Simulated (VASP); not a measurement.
# HfPb4O: single point with PBE

The system is HfPb4O.

```xyz
6
Lattice="5.4240 0.0000 0.0000 -2.7120 4.6973 0.0000 0.0000 0.0000 5.9560" Properties=species:S:1:pos:R:3 pbc="T T T"
Hf    0.0000    0.0000    0.0000
Pb    0.0000    3.1315    4.4516
Pb    0.0000    3.1315    1.5044
Pb    2.7120    1.5658    1.5044
Pb    2.7120    1.5658    4.4516
O     0.0000    0.0000    2.9780
```

The cell was generated, and may not be a known phase.

| Quantity | Value |
| --- | --- |
| Program | VASP 6.6.1 |
| Task | single point |
| Functional | PBE |
| Potentials or basis | VASP PAW PBE potentials, release 64 (Hf_pv, Pb_d, O) |
| Cutoff | 520 eV |
| k mesh | 6 × 6 × 4 |
| Occupations | gaussian, width 0.1 eV |
| Spin | no spin polarisation |
| Dipole correction | no |
| Further INCAR settings | ALGO = Normal; EDIFF = 1e-06; NBANDS = 45 |

| Property | Result |
| --- | --- |
| Pressure | -0.4 GPa |
| Largest force | 0.010 eV/Å |
| Band gap on the k mesh | zero (bands 36 and 37 overlap by 0.64 eV) |

Forces in eV/Å, atoms in the order of the input:
```
Hf   0.000  0.000  0.000
Pb   0.000  0.000 -0.010
Pb   0.000  0.000  0.010
Pb   0.000  0.000  0.010
Pb   0.000  0.000 -0.010
O    0.000  0.000  0.000
```

Stress tensor (GPa, compression positive):
```
-0.46  0.00  0.00
 0.00 -0.46  0.00
 0.00  0.00 -0.17
```

Levels at points of the mesh, in eV from the Fermi level:
```
           k point  band 32  band 33  band 34  band 35  band 36  band 37  band 38  band 39  band 40  band 41
(0.00, 0.00, 0.00)    -1.76    -1.76    -1.58    -0.67     0.12     0.12     0.56     0.56     1.20     1.34
(0.50, 0.00, 0.00)    -2.36    -1.96    -1.45    -0.76    -0.66     0.08     1.31     1.44     1.96     2.00
(0.00, 0.00, 0.50)    -1.89    -1.89    -1.06    -1.06    -0.33     0.75     0.75     0.75     1.05     1.05
(0.50, 0.00, 0.50)    -1.32    -1.07    -0.25    -0.14     0.18     0.34     1.03     1.65     2.09     2.64
```

Run time: 88 s on 1 thread of Intel(R) Xeon(R) 6975P-C (Granite Rapids), with other jobs on the host, peak memory 0.33 GiB.

Caveat: spin-orbit coupling is left out, which moves the levels of the heavy elements.
